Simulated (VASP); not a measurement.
A run of VASP 6.6.1 is set up as follows.

File INCAR:

```
SYSTEM = Si4O7
  PREC = Accurate
  ENCUT = 520
  EDIFF = 1E-7
  ISMEAR = 0
  SIGMA = 0.05
  LREAL = .False.
  LASPH = .True.
  NELM = 80
  ALGO = Normal
  ISIF = 2
  LWAVE = .False.
  LCHARG = .True.
  GGA = PS
  LELF = .True.
  LVHAR = .True.
  NBANDS = 40
```

The input KPOINTS:

```
regular mesh
0
Gamma
  4 4 4
  0 0 0
```

File POSCAR:

```
Si4O7
1.0
    5.0280710683      0.0000000000      0.0000000000
    0.0000000000      5.0280710683      0.0000000000
    0.0000000000      0.0000000000      7.0088699743
Si O
4 7
Direct
    0.2980688188      0.2980688188      0.0000000000
    0.2019311812      0.7980688188      0.2500000000
    0.7019311812      0.7019311812      0.5000000000
    0.7980688188      0.2019311812      0.7500000000
    0.3980464015      0.7395636083      0.4283767439
    0.7604363917      0.8980464015      0.6783767439
    0.6019535985      0.2604363917      0.9283767439
    0.7395636083      0.3980464015      0.5716232561
    0.8980464015      0.7604363917      0.3216232561
    0.2515288437      0.4576777518      0.1171807556
    0.1019535985      0.2395636083      0.8216232561
```

Potentials or basis: VASP PAW PBE potentials, release 64 (Si, O).

Command:

```console
$ cat potpaw_PBE.64/Si/POTCAR potpaw_PBE.64/O/POTCAR > POTCAR
$ mpirun -np 1 vasp_std > vasp.out
```

Question: Estimate the band gap on the k mesh.

Answer: 3.44 eV.

Question: Predict the largest force.

Answer: 52.549 eV/Å.

Question: Predict the pressure.

Answer: 17.4 GPa.

Forces on the atoms (eV/Å):
```
Si    9.752 -36.258 -33.997
Si    0.770   0.178  -2.588
Si   -0.139  -0.018  -0.012
Si    0.014  -0.125  -0.035
O     0.273  -0.145   0.704
O     0.018  -0.033   0.045
O     0.180  -0.050  -0.188
O     0.023  -0.094   0.045
O    -0.448  -0.118   0.230
O   -10.470  36.694  36.129
O     0.027  -0.031  -0.334
```

Caveat: the cell differs from its parent crystal (atoms taken out); atoms lie so close that the PAW spheres overlap strongly, which falsifies energies and pressures; the PAW data sets were made with another functional, which shifts forces and pressure a little.

The PBEsol single point behind this (11 atoms in its input) needed 4.9 min of wall time on one MPI rank of Intel Xeon Platinum 8488C (Sapphire Rapids). The host was shared, so the time is rough.
